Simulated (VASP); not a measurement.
The system is Co.

```
CELL_PARAMETERS angstrom
2.39957 0.00000 0.00000
-1.19978 2.07809 0.00000
0.00000 0.00000 3.86569
ATOMIC_POSITIONS crystal
Co 0.33333 0.66667 0.25000
Co 0.66667 0.33333 0.75000
```

Base run:

```yaml
Program: VASP 6.6.1
Functional: LDA
Potentials_or_basis: VASP PAW LDA potentials, release 64 (Co)
Cutoff: 600 eV
k_mesh: 15 × 15 × 8
Occupations: methfessel-paxton, width 1 eV
Spin: no spin polarisation
```

Its results: band gap on the k mesh zero (bands 9 and 10 overlap by 1.74 eV); pressure -0.3 GPa.

After a change of settings the same cell gave: band gap on the k mesh zero (bands 9 and 10 overlap by 1.74 eV); pressure -2.1 GPa. Which change was it?
A. k mesh from 15 × 15 × 8 to 2 × 2 × 2; occupations from methfessel-paxton, width 1 eV to fermi-dirac, width 0.1 eV
B. occupations from methfessel-paxton, width 1 eV to gaussian, width 0.6 eV
C. occupations from methfessel-paxton, width 1 eV to methfessel-paxton, width 0.2 eV

C.

Caveats: the run has no spin polarisation; so wide a smearing shifts energies and pressures (at least some runs).

Run times: 7 timed runs behind this (LDA single point; inputs of 2 atoms) needed 3.1 to 44 s of wall time each (median 35 s), on one MPI rank of various AMD EPYC and Intel Xeon processors. Launch command: `mpirun -np 1 vasp_std > vasp.out`. The hosts were shared with other jobs, which can slow a run.
